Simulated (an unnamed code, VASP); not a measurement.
**One calculation of CoNO4, two programs**

```xyz
12
Lattice="0.0000 5.4121 0.0000 5.0420 -2.7060 0.0000 1.7458 0.0000 -4.2631" Properties=species:S:1:pos:R:3 pbc="T T T"
O     2.6802    0.4903   -4.1267
O     4.9806    3.1964   -2.2680
O     4.1076    2.2157   -0.1364
O     1.8073   -0.4903   -1.9951
O     2.0780    1.9705   -2.2646
O     5.5828   -0.7355   -4.1301
O     4.7099    0.7355   -1.9985
O     1.2051    3.4415   -0.1330
Co    1.3094    1.0175   -3.1973
Co    0.4365    4.3945   -1.0658
N     2.5210    1.3530    0.0000
N     3.3939   -1.3530   -2.1316
```

Alike in both runs: task single point; functional r2SCAN; k mesh 5 × 5 × 5; no spin polarisation.

|  | VASP | unnamed code |
| --- | --- | --- |
| version | VASP 6.6.1 | unnamed code |
| potentials or method | VASP PAW PBE potentials, release 64 (O, Co, N) | PAW plane waves |
| plane-wave cutoff (eV) | 520 | 500 |
| occupations | methfessel-paxton of order 1, width 0.0333 eV | cold, width 0.0333 eV |
| valence electrons in the cell | 76 | 92 |

```tsv
	VASP	unnamed code	unnamed code less VASP
pressure (GPa)	15.1	12.8	-2.31
traceless stress, the component that is largest in VASP (GPa)	-7.22	-6.90	+0.317
rms of the force components (eV/Å)	2.660	2.361	-0.2986
```

VASP's potentials were made for PBE, not for r2SCAN. Atom by atom the forces differ by 0.324 eV/Å (rms over components). VASP's potentials hold 76 valence electrons a cell and the unnamed code's 92, so a difference there can come from the potentials and not from the codes.
